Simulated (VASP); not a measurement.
Crystal: MgSe.

```xyz
2
Lattice="0.0000 2.5819 2.5819 2.5819 0.0000 2.5819 2.5819 2.5819 0.0000" Properties=species:S:1:pos:R:3 pbc="T T T"
Mg    0.0000    0.0000    0.0000
Se    2.5819    2.5819    2.5819
```

This cell differs from its parent crystal: strain -5.6%.

Base run:

| Quantity | Value |
| --- | --- |
| Program | VASP 6.6.1 |
| Functional | r2SCAN |
| Potentials or basis | VASP PAW PBE potentials, release 64 (Mg, Se) |
| Cutoff | 660 eV |
| k mesh | 8 × 8 × 8 |
| Occupations | gaussian, width 0.01 eV |
| Spin | no spin polarisation |

Its results: band gap on the k mesh 2.73 eV (least direct gap 4.82 eV); pressure 16.1 GPa.

Question: The run is repeated on the same cell with these changes: functional from r2SCAN to PBE; cutoff from 660 eV to 600 eV; occupations from gaussian, width 0.01 eV to fermi-dirac, width 0.02 eV. What comes out?

Answer: Band gap on the k mesh 2.07 eV (least direct gap 3.83 eV); pressure 17.4 GPa.

Caveats: the cell stands under pressure; the PAW data sets were made with another functional, which shifts forces and pressure a little (at least some runs).

A k mesh can miss the band edges.

Wall time of the runs with 2 atoms in the input: PBE single point, 27 s; r2SCAN single point, 1.9 min. They ran on one MPI rank of Intel Xeon 8259CL. Launch command: `mpirun -np 1 vasp_std > vasp.out`. This isn't a like-for-like benchmark. The hosts were shared, so the times are rough.
